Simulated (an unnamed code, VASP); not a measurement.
**One calculation of KCdCO3F, two programs**

```xyz
7
Lattice="5.1324 0.0000 0.0000 -2.5662 4.4448 0.0000 0.0000 0.0000 4.4324" Properties=species:S:1:pos:R:3 pbc="T T T"
K     0.0000    0.0000    0.0000
Cd    2.5662    1.4816    2.2162
C     0.0000    2.9632    2.2162
O     0.0000    1.6704    2.2162
O    -1.1196    3.6096    2.2162
O     1.1196    3.6096    2.2162
F     2.5662    1.4816    0.0000
```

Alike in both runs: functional PBE; k mesh 5 × 5 × 5; occupations fermi-dirac, width 0.02 eV; no spin polarisation.

The unnamed code relaxed the structure, and its values are those at the end. VASP's run is a single point on that final structure, the one shown.

|  | VASP | unnamed code |
| --- | --- | --- |
| version | VASP 6.6.1 | unnamed code |
| potentials or method | VASP PAW PBE potentials, release 64 (K_sv, Cd_sv_GW, C, O, F) | plane-wave PAW, scalar-relativistic |
| plane-wave cutoff (eV) | 700 | 420 |
| valence electrons in the cell | 58 | 58 |

```tsv
	VASP	unnamed code	unnamed code less VASP
gap on the k mesh at the Fermi level (eV)	1.83	1.83	+0.002
pressure (GPa)	1.0	0.7	-0.27
rms of the force components (eV/Å)	0.093	0.002	-0.0914
```

With one functional, cell and mesh, what is left measures potentials, basis and numerics. The unnamed code's warnings: stress scf threshold loose.

Time and hardware:

- unnamed code: 30 s of wall time on 1 thread of an Arm Neoverse V1, started by `dft run input.yaml --threads 1 --pin off --max-ram 3072MiB --backend cpu --events-out ev --progress --plain --runs-dir out`.

Each run was timed once on a host shared with other jobs, which can slow it. The unnamed code's time covers its whole relaxation, of 4 steps. The unnamed code was a development build.
